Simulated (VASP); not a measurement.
# ZrF6 (Fm-3m) in VASP: relaxation of cell and atoms with PBEsol

Aim: the relaxation of cell and atoms of ZrF6 with PBEsol.

Program: VASP 6.6.1. These are calculated values, not measurements. Logs are shortened: lines on timing, memory, paths and dates and some standing lists are left out, and cuts for length are marked.

### 1 The cell of the first run

The structure is cubic, space group Fm-3m (No. 225). Conventional cell: a = 7.888 Å, b = 7.888 Å, c = 7.888 Å, α = 90.00°, β = 90.00°, γ = 90.00°. Within 2.7 Å of Zr (site symmetry m-3m) lie 6 F at 2.01 Å. Within 2.9 Å of F (site symmetry 4mm) lie 1 Zr at 2.01 Å and 8 F at 2.74 to 2.84 Å.

### 2 Relaxation of cell and atoms, PBEsol

The input, INCAR:

```
PREC = Accurate
ENCUT = 600
EDIFF = 1E-7
ISMEAR = 0
SIGMA = 0.02
LREAL = F
LASPH = T
NELM = 120
ALGO = Normal
ISIF = 3
LWAVE = F
LCHARG = F
GGA = PS
IBRION = 2
NSW = 80
EDIFFG = -0.03
GGA_COMPAT = F
NELMIN = 4
```

The input, KPOINTS:

```
Automatic mesh
0
Gamma
  6 6 6
```

The input, POSCAR:

```
ZrF6
1.0
    5.5774383933      0.0000000000      0.0000000000
    2.7887191967      4.8302033367      0.0000000000
    2.7887191967      1.6100677789      4.5539593785
Zr F
1 6
Direct
    0.0000000000      0.0000000000      0.0000000000
    0.7455345814      0.2544654186      0.2544654186
    0.2544654186      0.7455345814      0.7455345814
    0.2544654186      0.7455345814      0.2544654186
    0.7455345814      0.2544654186      0.7455345814
    0.2544654186      0.2544654186      0.7455345814
    0.7455345814      0.7455345814      0.2544654186
```

Potentials or basis: VASP PAW PBE potentials, release 64 (Zr_sv, F).

Command:

```sh
cat potpaw_PBE.64/Zr_sv/POTCAR potpaw_PBE.64/F/POTCAR > POTCAR
mpirun -np 1 vasp_std > vasp.out
```

OUTCAR:

```text
PREC = Accurate
   ENCUT = 600
   EDIFF = 1E-7
   ISMEAR = 0
   LREAL = F
   LASPH = T
   NELM = 120
   ISIF = 3
   GGA = PS
   IBRION = 2
   NSW = 80
   EDIFFG = -0.03
   NELMIN = 4

 ion  position               nearest neighbor table
   1  0.000  0.000  0.000-   4 2.01   5 2.01   6 2.01   7 2.01   2 2.01   3 2.01
   2  0.746  0.254  0.254-   1 2.01
   3  0.254  0.746  0.746-   1 2.01
   4  0.254  0.746  0.254-   1 2.01
   5  0.746  0.254  0.746-   1 2.01
   6  0.254  0.254  0.746-   1 2.01
   7  0.746  0.746  0.254-   1 2.01

  LATTYP: Found a face centered cubic cell.
 ALAT       =     7.8876890192

  Lattice vectors:

 A1 = (   5.5774383933,   0.0000000000,   0.0000000000)
 A2 = (   2.7887191967,   4.8302033367,   0.0000000000)
 A3 = (   2.7887191967,   1.6100677789,   4.5539593785)

Analysis of symmetry for initial positions (statically):
=====================================================================
 Subroutine PRICEL returns:
 Original cell was already a primitive cell.

 Routine SETGRP: Setting up the symmetry group for a
 face centered cubic supercell.

 Subroutine GETGRP returns: Found 48 space group operations
 (whereof 48 operations were pure point group operations)
 out of a pool of 48 trial point group operations.

The static configuration has the point symmetry O_h .

Analysis of symmetry for dynamics (positions and initial velocities):
=====================================================================
 Subroutine PRICEL returns:
 Original cell was already a primitive cell.

 Routine SETGRP: Setting up the symmetry group for a
 face centered cubic supercell.

 Subroutine GETGRP returns: Found 48 space group operations
 (whereof 48 operations were pure point group operations)
 out of a pool of 48 trial point group operations.

The dynamic configuration has the point symmetry O_h .

 Subroutine INISYM returns: Found 48 space group operations
 (whereof 48 operations are pure point group operations),
 and found     1 'primitive' translations

----------------------------------------------------------------------------------------

                                     Primitive cell

  volume of cell :     122.6844

  direct lattice vectors                    reciprocal lattice vectors
     5.577438393  0.000000000  0.000000000     0.179293778 -0.103515311 -0.073196378
     2.788719197  4.830203337  0.000000000     0.000000000  0.207030622 -0.073196378
     2.788719197  1.610067779  4.553959379     0.000000000  0.000000000  0.219589135

  length of vectors
     5.577438393  5.577438393  5.577438393     0.219589135  0.219589135  0.219589135

  position of ions in fractional coordinates (direct lattice)
     0.000000000  0.000000000  0.000000000
     0.745534581  0.254465419  0.254465419
     0.254465419  0.745534581  0.745534581
     0.254465419  0.745534581  0.254465419
     0.745534581  0.254465419  0.745534581
     0.254465419  0.254465419  0.745534581
     0.745534581  0.745534581  0.254465419

  ion indices of the primitive-cell ions
   primitive index   ion index
                 1           1
                 2           2
                 3           3
                 4           4
                 5           5
                 6           6
                 7           7

----------------------------------------------------------------------------------------

 KPOINTS: Automatic mesh

Automatic generation of k-mesh.
 Grid dimensions read from file:
 generate k-points for:    6    6    6

 Generating k-lattice:

  Cartesian coordinates                     Fractional coordinates (reciprocal lattice)
     0.029882296 -0.017252552 -0.012199396     0.166666667  0.000000000  0.000000000
     0.000000000  0.034505104 -0.012199396     0.000000000  0.166666667  0.000000000
     0.000000000  0.000000000  0.036598189     0.000000000  0.000000000  0.166666667

  Length of vectors
     0.036598189  0.036598189  0.036598189

  Shift w.r.t. Gamma in fractional coordinates (k-lattice)
     0.000000000  0.000000000  0.000000000

 Subroutine IBZKPT returns following result:
 ===========================================

 Found     16 irreducible k-points:

 Following reciprocal coordinates:
            Coordinates               Weight
  0.000000  0.000000  0.000000      1.000000
  0.166667  0.000000  0.000000      8.000000
  0.333333  0.000000 -0.000000      8.000000
  0.500000  0.000000  0.000000      4.000000
  0.166667  0.166667 -0.000000      6.000000
  0.333333  0.166667  0.000000     24.000000
[... 8 lines left out ...]
 -0.333333  0.333333  0.166667     24.000000
 -0.333333  0.500000  0.166667     12.000000
   k-points           NKPTS =     16   k-points in BZ     NKDIM =     16   number of bands    NBANDS=     32
   number of dos      NEDOS =    301   number of ions     NIONS =      7
   total plane-waves  NPLWV = 110592
   dimension x,y,z NGX =    48 NGY =   48 NGZ =   48
   dimension x,y,z NGXF=    96 NGYF=   96 NGZF=   96
   ions per type =               1   6
   NGX,Y,Z   is equivalent  to a cutoff of  14.31, 14.31, 14.31 a.u.
   NGXF,Y,Z  is equivalent  to a cutoff of  28.61, 28.61, 28.61 a.u.
 SYSTEM =  unknown system
   PREC   = accura    normal or accurate (medium, high low for compatibility)
   ISTART =      0    job   : 0-new  1-cont  2-samecut
   ICHARG =      2    charge: 1-file 2-atom 10-const
   ISPIN  =      1    spin polarized calculation?
   LNONCOLLINEAR =      F non collinear calculations
   LSORBIT =      F    spin-orbit coupling
   LASPH  =      T    aspherical Exc in radial PAW
   ENCUT  =  600.0 eV  44.10 Ry    6.64 a.u.  11.14 11.14 11.14*2*pi/ulx,y,z
   NELM   =    120;   NELMIN=  4; NELMDL= -5     # of ELM steps
   EDIFF  = 0.1E-06   stopping-criterion for ELM
   LREAL  =      F    real-space projection
   EDIFFG = -.3E-01   stopping-criterion for IOM
   NSW    =     80    number of steps for IOM
   IBRION =      2    ionic relax: 0-MD 1-quasi-New 2-CG
   NFREE  =      1    steps in history (QN), initial steepest desc. (CG)
   ISIF   =      3    stress and relaxation
   ISYM   =      2    0-nonsym 1-usesym 2-fastsym
   POTIM  = 0.5000    time-step for ionic-motion
   TEBEG  =    0.0;   TEEND  =   0.0 temperature during run
   PSTRESS=    0.0 pullay stress
   NELECT =      54.0000    total number of electrons
   NUPDOWN=      -1.0000    fix difference up-down
   EMIN   =  10.00;   EMAX   =-10.00  energy-range for DOS
   EFERMI =   0.00;   METHOD = LEGACY
   ISMEAR =     0;   SIGMA  =   0.02  broadening in eV -4-tet -1-fermi 0-gaus
   EFERMI_NEDOS =   21; number of points for ismear=-14 and -15
   IALGO  =     38    algorithm
   IMIX   =      4    mixing-type and parameters
     AMIX     =   0.40;   BMIX     =  1.00
     AMIX_MAG =   1.60;   BMIX_MAG =  1.00
  volume/ion in A,a.u.               =      17.53       118.27
  Fermi-wavevector in a.u.,A,eV,Ry     =   1.245307  2.353288 21.099760  1.550789
  Thomas-Fermi vector in A             =   2.379535
   LORBIT       =      0    0 simple, 1 ext, 2 COOP (PROOUT), +10 PAW based schemes
   GGA     = PS    functional components
   LHFCALC =     F    Hartree Fock is set to
   AEXX    =    0.0000 exact exchange contribution
   IVDW    =     0    specifies the selected vdW correction
   LEPSILON=     F    determine dielectric tensor
   LRPA    =     F    only Hartree local field effects (RPA)
 conjugate gradient relaxation of ions
 non-spin polarized calculation
 Gauss-broadening in eV      SIGMA  =   0.02
  energy-cutoff  :      600.00
  volume of cell :      122.68
 maximum number of plane-waves:      4111
 NGX is ok and might be reduce to    48

--------------------------------------- Ionic step        1  -------------------------------------------

 number of electron      53.9999985 magnetization

 Free energy of the ion-electron system (eV)
  ---------------------------------------------------
  ext. energy  EPLUGINS =         0.00000000
  ---------------------------------------------------
  free energy    TOTEN  =       -36.26207229 eV

  energy without entropy =      -36.25700783  energy(sigma->0) =      -36.25954006

------------------------ aborting loop because EDIFF is reached ----------------------------------------

  FORCE on cell =-STRESS in cart. coord.  units (eV):
  Direction    XX          YY          ZZ          XY          YZ          ZX
  --------------------------------------------------------------------------------------
  -------------------------------------------------------------------------------------
  Total       -0.0046541     -0.0046541     -0.0046541     -0.0000000      0.0000000     -0.0000000
  in kB       -0.0607793     -0.0607793     -0.0607793     -0.0000000      0.0000000     -0.0000000
  external PRESSURE =      -0.0607793 kB  Pullay stress =       0.0000000 kB
[... 149 lines left out ...]
  energy  without entropy=      -36.2583588071  energy(sigma->0) =      -36.26090349

--------------------------------------- Ionic step        5  -------------------------------------------

 number of electron      53.9999972 magnetization

 Free energy of the ion-electron system (eV)
  ---------------------------------------------------
  ext. energy  EPLUGINS =         0.00000000
  ---------------------------------------------------
  free energy    TOTEN  =       -36.26510889 eV

  energy without entropy =      -36.25997337  energy(sigma->0) =      -36.26254113

 E-fermi :  -4.2996     XC(G=0):  -7.9708

 val. band max:       -4.3021856892   @ k =  -0.3333   0.3333  -0.0000
 cond. band min:      -4.2987804536   @ k =   0.5000   0.1667   0.0000
 fundamental gap:      0.0034052356
 Fermi energy:        -4.2995845040

 k-point     1 :       0.0000    0.0000    0.0000
  band No.  band energies     occupation
      1     -49.9311      2.00000
      2     -28.6523      2.00000
      3     -28.6523      2.00000
      4     -28.6523      2.00000
      5     -24.0488      2.00000
      6     -23.7687      2.00000
[... 583 lines left out ...]
  FREE ENERGIE OF THE ION-ELECTRON SYSTEM (eV)
  ---------------------------------------------------
  free  energy   TOTEN  =       -36.2651088883 eV

  energy  without entropy=      -36.2599733650  energy(sigma->0) =      -36.26254113

 reached required accuracy - stopping structural energy minimisation
```

It took 5.4 min on 1 thread of Intel Xeon 8481C, shared host; peak memory 0.37 GiB.

What came out:

| Item | Value |
| --- | --- |
| Free energy | -36.2651 eV |
| Relaxed volume | 17.34 Å³/atom |
| Relaxed cell | a = 5.558 Å, b = 5.558 Å, c = 5.558 Å, α = 60.00°, β = 60.00°, γ = 60.00° |
| Space group after relaxing (to 0.1 Å) | Fm-3m (No. 225) |
| Energy gained by relaxing | 0.4 meV/atom |
| Ionic steps | 5 |
| Pressure after relaxing | -0.2 GPa |
| Band gap on the k mesh | zero (bands 27 and 28 overlap by 0.22 eV) |

Step by step:
```tsv
step	energy change (eV)	largest force (eV/Å)	pressure (GPa)	volume (Å³)
1	0.0000	0.0695	-0.01	122.68
2	-0.0007	0.0016	-0.34	122.67
3	-0.0007	0.0020	-0.35	122.67
4	-0.0014	0.0016	-0.32	122.35
5	-0.0030	0.0015	-0.25	121.39
```

Final structure:
```
CELL_PARAMETERS angstrom
5.55773 0.00000 0.00000
2.77887 4.81314 0.00000
2.77887 1.60438 4.53787
ATOMIC_POSITIONS crystal
Zr 0.00000 0.00000 0.00000
F 0.74427 0.25573 0.25573
F 0.25573 0.74427 0.74427
F 0.25573 0.74427 0.25573
F 0.74427 0.25573 0.74427
F 0.25573 0.25573 0.74427
F 0.74427 0.74427 0.25573
```

Levels at points of the mesh, in eV from the Fermi level:
| k point | band 24 | band 25 | band 26 | band 27 | band 28 | band 29 | band 30 | band 31 |
| --- | --- | --- | --- | --- | --- | --- | --- | --- |
| (0.00, 0.00, 0.00) | -0.04 | -0.04 | 0.17 | 0.17 | 0.17 | 7.23 | 7.23 | 7.23 |
| (0.50, 0.00, 0.00) | -0.20 | -0.17 | -0.09 | -0.02 | -0.02 | 7.27 | 7.33 | 7.33 |
| (0.50, 0.50, 0.00) | -0.54 | -0.36 | -0.10 | -0.10 | 0.17 | 7.24 | 7.40 | 7.40 |

Caveat: the PAW data sets were made with another functional, which shifts forces and pressure a little.
